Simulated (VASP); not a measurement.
Input of a VASP 6.6.1 run:

INCAR

```
  PREC = Accurate
  ENCUT = 520
  EDIFF = 1E-6
  ISMEAR = -1
  SIGMA = 0.1
  LREAL = F
  LASPH = T
  NELM = 60
  ALGO = Normal
  ISIF = 2
  LWAVE = F
  LCHARG = F
  GGA = PE
  NBANDS = 46
```

Contents of KPOINTS:

```
regular mesh
0
Gamma
  7 7 7
```

File POSCAR:

```
LuGa3Cu
1.0
    0.0000000000      4.0353225968      0.0000000000
    4.0353225968      0.0000000000      0.0000000000
    2.0176612984      2.0176612984     -5.4216683415
Lu Cu Ga
1 1 3
Direct
    0.1308724013      0.1308724013      0.7382551973
    0.5143279133      0.5143279133      0.9713441734
    0.8850221918      0.3850221918      0.2299556163
    0.3850221918      0.8850221918      0.2299556163
    0.7290153017      0.7290153017      0.5419693967
```

Potentials or basis: VASP PAW PBE potentials, release 64 (Lu, Cu, Ga_d).

The run is started by

```sh
$ cat potpaw_PBE.64/Lu/POTCAR potpaw_PBE.64/Cu/POTCAR potpaw_PBE.64/Ga_d/POTCAR > POTCAR
$ mpirun -np 1 vasp_std > vasp.out
```

Q: Predict the band gap on the k mesh.

A: Zero (an odd number of electrons rules out a gap without spin polarisation).

Q: What does it give for the largest force?

A: 0.016 eV/Å.

Forces in eV/Å, atoms in the order of the input:
```
Lu   0.000  0.000 -0.007
Cu   0.000  0.000  0.016
Ga   0.000  0.000 -0.012
Ga   0.000  0.000 -0.012
Ga   0.000  0.000  0.015
```

Caveat: spin-orbit coupling is left out, which moves the levels of the heavy elements.

Run time: the PBE single point behind this (5 atoms in its input) took 8.3 min of wall time on one MPI rank of AMD EPYC 7R13. The host was shared, so the time is rough.
